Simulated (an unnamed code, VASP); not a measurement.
# One calculation of Sc, two programs

```xyz
2
Lattice="3.3088 0.0000 0.0000 -1.6544 2.8655 0.0036 0.0000 0.0066 5.2680" Properties=species:S:1:pos:R:3 pbc="T T T"
Sc    0.0000    1.9120    1.3194
Sc    1.6544    0.9601    3.9522
```

Change from the starting cell: strain +0.0025 x Voigt [0, 0, 0, 1, 0, 0], atoms carried along.

Alike in both runs: task single point; functional PBEsol; k mesh 18 × 18 × 10; occupations gaussian, width 0.15 eV; no spin polarisation.

|  | VASP | unnamed code |
| --- | --- | --- |
| version | VASP 6.6.1 | unnamed code |
| potentials or method | VASP PAW PBE potentials, release 64 (Sc_sv) | scalar-relativistic, plane waves, PAW |
| plane-wave cutoff (eV) | 520 | 420 |
| valence electrons in the cell | 22 | 22 |

|  | VASP | unnamed code | unnamed code less VASP |
| --- | --- | --- | --- |
| gap on the k mesh at the Fermi level (eV) | none | none | - |
| pressure (GPa) | -2.7 | -2.8 | -0.02 |
| traceless stress, the component that is largest in VASP (GPa) | -1.07 | -1.07 | +0.001 |

VASP's potentials were made for PBE, not for PBEsol. A gap of «none» marks a metal or a gap that the smearing closes. The functional is the same, so the differences come from potentials, cutoffs and numerics.

How long it took:

- unnamed code: 22 s of wall time on 1 thread of an Arm Neoverse V2, started by `dft run input.yaml --threads 1 --pin off --max-ram 2560MiB --backend cpu --events-out ev --progress --plain --runs-dir out`.

Each run was timed once on a shared host, so it is rough. A run may also have computed things that aren't shown. The unnamed code was a development build.
